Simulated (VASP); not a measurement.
Set up this calculation in VASP 6.6.1, as the native input.

```yaml
Task: single point
Functional: PBE
Potentials_or_basis: VASP PAW PBE potentials, release 64 (N, H, Rb_sv)
Cutoff: 600 eV
k_mesh: 6 × 6 × 6
Occupations: fermi-dirac, width 0.1 eV
Spin: no spin polarisation
Dipole_correction: no
Further_INCAR_settings: ALGO = Normal; EDIFF = 1e-06; NBANDS = 18
```

The structure of RbHN2 lies in POSCAR:

```
RbHN2
1.0
    1.7190090000      2.9774110000      0.0000000000
   -1.7190090000      2.9774110000      0.0000000000
   -1.7190090000      0.9924670000      5.6822520000
N H Rb
2 1 1
Direct
    0.2361000000      0.5278000000      0.7083000000
    0.7639000000      0.4722000000      0.2917000000
    0.5000000000      0.0000000000      0.5000000000
    0.0000000000      0.0000000000      0.0000000000
```

One way to write it, as run:

INCAR

```
SYSTEM = RbHN2
PREC = Accurate
ENCUT = 600
EDIFF = 1E-6
ISMEAR = -1
SIGMA = 0.1
LREAL = .False.
LASPH = .True.
NELM = 120
ALGO = Normal
ISIF = 2
LWAVE = .False.
LCHARG = .False.
GGA = PE
NBANDS = 18
GGA_COMPAT = .False.
```

KPOINTS

```
regular mesh
0
Gamma
  6 6 6
  0 0 0
```

Potentials or basis: VASP PAW PBE potentials, release 64 (N, H, Rb_sv).

The run is started by

```bash
$ cat potpaw_PBE.64/N/POTCAR potpaw_PBE.64/H/POTCAR potpaw_PBE.64/Rb_sv/POTCAR > POTCAR
$ mpirun -np 1 vasp_std > vasp.out
```

Results of the run:

```yaml
Pressure: -1.0 GPa
Largest_force: 2.278 eV/Å
Band_gap_on_the_k_mesh: zero (bands 10 and 11 overlap by 0.50 eV)
```

Caveat: the stress differs along the axes, from -5 to 1 GPa; forces of over 1 eV/Å act on the atoms, so gaps and moduli don't describe the material at rest.

It took 33 s on 1 thread of Intel Xeon 8481C, on a shared host, peak memory 0.21 GiB.
